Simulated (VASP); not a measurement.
Input of a VASP 6.6.1 run:

File INCAR:

```
ALGO = Normal
EDIFF = 1E-6
ENCUT = 400
GGA = PE
GGA_COMPAT = False
ISIF = 2
ISMEAR = -1
LASPH = True
LCHARG = False
LREAL = Auto
LWAVE = False
NBANDS = 162
NELECT = 280.0
NELM = 120
PREC = Accurate
SIGMA = 0.01
```

Contents of KPOINTS:

```
Automatic mesh
0
Gamma
  2 2 2
  0.5 0.5 0.5
```

The input POSCAR:

```
CdIn15P15
1.0
   -5.9082634705      5.9082634705     -5.9082634705
    5.9082634705      5.9082634705      5.9082634705
    5.9082634705     -5.9082634705     -5.9082634705
In Cd P
15 1 15
Direct
    0.0038329762     -0.0008541311      0.0016931896
    0.0006671035      0.2498891690      0.7994523013
    0.0006756426      0.5492578428      0.4999457317
    0.0039556942      0.7517687589      0.2493851955
    0.2545454156      0.0023635121      0.7505411445
    0.2545114157      0.5005420909      0.2524060977
    0.2466391419      0.7511067399      0.0011625253
    0.4949171061     -0.0056543526      0.4999733719
    0.4947822093      0.2498459407      0.2445518216
    0.5021439206      0.4974389964     -0.0017241909
    0.5020775647      0.7481180176      0.7475856641
    0.7012050678     -0.0495286709      0.2005528102
    0.7454358449      0.2499170578     -0.0011773424
    0.7502593734      0.5052413199      0.7554128080
    0.7454711976      0.7485079417      0.4999581971
    0.2939631843      0.2499941337      0.4999964567
    0.0001711306     -0.0063878553      0.7470793099
    0.0002137323      0.4970874608      0.2436905715
    0.0003186822      0.7505016669      0.0006069115
    0.2474274464     -0.0044753964      0.4999798102
    0.2471463003      0.2498328778      0.2454310759
    0.2564716267      0.5061567375      0.0033583136
    0.2564508312      0.7533435605      0.7562269943
    0.4976186759      0.0030253985      0.2531734306
    0.4996610175      0.2498452887     -0.0006693610
    0.5017462165      0.5043780612      0.7545475055
    0.4997230443      0.7491000704      0.4999961913
    0.7530654237      0.0027539147     -0.0033994194
    0.7444391806      0.2497890316      0.7467953458
    0.7444704034      0.4965764294      0.4999881415
    0.7530741206      0.7465212035      0.2528734255
```

Potentials or basis: VASP PAW PBE potentials, release 64 (In_d, Cd, P).

The run is started by

```sh
$ cat potpaw_PBE.64/In_d/POTCAR potpaw_PBE.64/Cd/POTCAR potpaw_PBE.64/P/POTCAR > POTCAR
$ mpirun -np 1 vasp_std > vasp.out
```

Problem. Estimate the largest force.

Solution. 0.040 eV/Å.

Forces in eV/Å, atoms in the order of the input:
```
In  -0.001 -0.006  0.007
In   0.002 -0.002 -0.007
In   0.002  0.005  0.001
In   0.002 -0.006  0.008
In   0.009 -0.008  0.001
In   0.005  0.001  0.005
In  -0.011  0.000 -0.001
In  -0.015  0.019 -0.015
In  -0.014  0.013 -0.020
In   0.006 -0.007  0.000
In   0.003 -0.001  0.005
In  -0.008 -0.003  0.001
In  -0.003  0.001 -0.011
In  -0.019  0.012 -0.014
In   0.003  0.011  0.001
Cd   0.012 -0.011  0.012
P   -0.033  0.006 -0.006
P   -0.029  0.001 -0.007
P    0.003 -0.007  0.005
P    0.014 -0.027  0.016
P    0.015 -0.012  0.021
P   -0.004  0.029 -0.004
P   -0.007  0.002 -0.030
P    0.040  0.003  0.000
P    0.008 -0.007  0.003
P    0.022 -0.011  0.016
P    0.008 -0.002  0.008
P   -0.003  0.031 -0.004
P    0.002  0.004  0.040
P   -0.004 -0.038 -0.003
P   -0.005  0.007 -0.032
```

Caveat: the cell carries a net charge on a neutralising background, which shifts energy and pressure.

The PBE single point behind this (31 atoms in its input) took 29 min (wall time) on one MPI rank of Intel Xeon 8259CL. The host was shared with other jobs, which can slow a run.
